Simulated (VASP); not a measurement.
**MnAl2: single point with PBE**

The system is MnAl2.

```
CELL_PARAMETERS angstrom
0.00000 2.88342 2.88342
2.88342 0.00000 2.88342
2.88342 2.88342 0.00000
ATOMIC_POSITIONS crystal
Mn 0.00000 0.00000 0.00000
Al 0.25000 0.25000 0.25000
Al 0.75000 0.75000 0.75000
```

| Quantity | Value |
| --- | --- |
| Program | VASP 6.6.1 |
| Task | single point |
| Functional | PBE |
| Potentials or basis | VASP PAW PBE potentials, release 64 (Mn_pv, Al) |
| Cutoff | 500 eV |
| k mesh | 5 × 5 × 5 |
| Occupations | gaussian, width 0.0215 eV |
| Spin | no spin polarisation |
| Dipole correction | no |
| Further INCAR settings | ALGO = Normal; EDIFF = 1e-06; NBANDS = 16 |

| Property | Result |
| --- | --- |
| Pressure | -0.1 GPa |
| Band gap on the k mesh | zero (an odd number of electrons rules out a gap without spin polarisation) |

Levels at points of the mesh, in eV from the Fermi level:
```csv
k point,band 7,band 8,band 9,band 10,band 11,band 12
"(0.00, 0.00, 0.00)",-1.83,-0.36,-0.36,4.48,4.48,4.48
```

Run time: 17 s on 1 thread of Intel Xeon 8259CL, with other jobs on the host, peak memory 0.16 GiB.

Caveat: the k points lie up to 0.38 Å⁻¹ apart, too coarse for converged energies and pressures of a metal; the run has no spin polarisation. Spin polarisation is off, so any magnetic state and its effect on volume and gap are missing.
